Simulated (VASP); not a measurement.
The system is HfO2.

```
Hf O
1.0
     5.21946    0.00000    0.00000
     0.00000    5.00476    0.00000
     0.00000    0.00000    5.03269
Hf O
4 8
Direct
  0.03301 0.26748 0.24144
  0.46699 0.26748 0.74144
  0.53301 0.73252 0.24144
  0.96699 0.73252 0.74144
  0.36787 0.07135 0.37927
  0.13213 0.07135 0.87927
  0.73395 0.46012 0.49229
  0.76605 0.46012 0.99229
  0.26605 0.53988 0.99229
  0.23395 0.53988 0.49229
  0.86787 0.92865 0.37927
  0.63213 0.92865 0.87927
```

* Program: VASP 6.6.1
* Task: relaxation of cell and atoms
* Functional: PBE
* Potentials or basis: VASP PAW PBE potentials, release 64 (Hf_pv, O)
* Cutoff: 600 eV
* k mesh: 4 × 4 × 4
* Occupations: gaussian, width 0.01 eV
* Spin: no spin polarisation

At the start: pressure 6.1 GPa; volume 10.96 Å³/atom.

**Question.** How do energy, volume and symmetry change on relaxing?

**Answer.** Over 27 steps the energy falls by 5.2 meV/atom and the volume is 11.24 Å³/atom (+2.6 %); space group Pca2_1 (No. 29, to 0.1 Å) before and after.

Step by step:
| step | energy change (eV) | largest force (eV/Å) | pressure (GPa) | volume (Å³) |
| --- | --- | --- | --- | --- |
| 1 | 0.0000 | 0.0681 | 6.08 | 131.46 |
| 2 | 0.0779 | 0.2334 | -8.34 | 139.53 |
| 3 | -0.0575 | 0.0782 | -0.04 | 134.58 |
| 4 | -0.0575 | 0.0762 | 0.07 | 134.51 |
| 5 | -0.0583 | 0.0553 | 0.07 | 134.58 |
| 6 | -0.0583 | 0.0487 | 0.07 | 134.57 |
| 7 | -0.0590 | 0.0325 | -0.07 | 134.68 |
| 8 | -0.0594 | 0.0497 | -0.32 | 134.90 |
| 9 | -0.0598 | 0.0533 | -0.16 | 134.84 |
| 10 | -0.0601 | 0.0609 | 0.11 | 134.74 |
| 11 | -0.0602 | 0.0630 | 0.19 | 134.71 |
| 12 | -0.0606 | 0.0461 | 0.11 | 134.77 |
| 13 | -0.0611 | 0.0330 | -0.06 | 134.91 |
| 14 | -0.0613 | 0.0226 | -0.04 | 134.90 |
| 15 | -0.0615 | 0.0256 | -0.02 | 134.90 |
| 16 | -0.0615 | 0.0368 | -0.01 | 134.89 |
| 17 | -0.0617 | 0.0112 | 0.04 | 134.88 |
| 18 | -0.0617 | 0.0116 | 0.06 | 134.87 |
| 19 | -0.0617 | 0.0091 | -0.06 | 134.94 |
| 20 | -0.0617 | 0.0089 | -0.08 | 134.95 |
| 21 | -0.0618 | 0.0058 | -0.02 | 134.92 |
| 22 | -0.0618 | 0.0063 | -0.01 | 134.91 |
| 23 | -0.0618 | 0.0066 | -0.01 | 134.91 |
| 24 | -0.0618 | 0.0042 | 0.02 | 134.90 |
| 25 | -0.0618 | 0.0054 | 0.04 | 134.89 |
| 26 | -0.0618 | 0.0019 | -0.02 | 134.92 |
| 27 | -0.0618 | 0.0019 | 0.00 | 134.91 |

Final structure:
```yaml
crystal:
  lattice:
    - [5.26610, 0.00000, 0.00000]
    - [0.00000, 5.04628, 0.00000]
    - [0.00000, 0.00000, 5.07685]
  atoms:
    - { symbol: Hf, position: [0.03302, 0.26665, 0.24008] }
    - { symbol: Hf, position: [0.46698, 0.26665, 0.74008] }
    - { symbol: Hf, position: [0.53302, 0.73335, 0.24008] }
    - { symbol: Hf, position: [0.96698, 0.73335, 0.74008] }
    - { symbol: O, position: [0.36561, 0.06825, 0.38261] }
    - { symbol: O, position: [0.13439, 0.06825, 0.88261] }
    - { symbol: O, position: [0.73046, 0.46227, 0.49031] }
    - { symbol: O, position: [0.76954, 0.46227, 0.99031] }
    - { symbol: O, position: [0.26954, 0.53773, 0.99031] }
    - { symbol: O, position: [0.23046, 0.53773, 0.49031] }
    - { symbol: O, position: [0.86561, 0.93175, 0.38261] }
    - { symbol: O, position: [0.63439, 0.93175, 0.88261] }
```

The PBE cell relaxation behind this (12 atoms in its input) took 35 min on one MPI rank of Intel Xeon 6975P-C (Granite Rapids). Launch command: `mpirun -np 1 vasp_std > vasp.out`. The host was shared, so the time is rough.
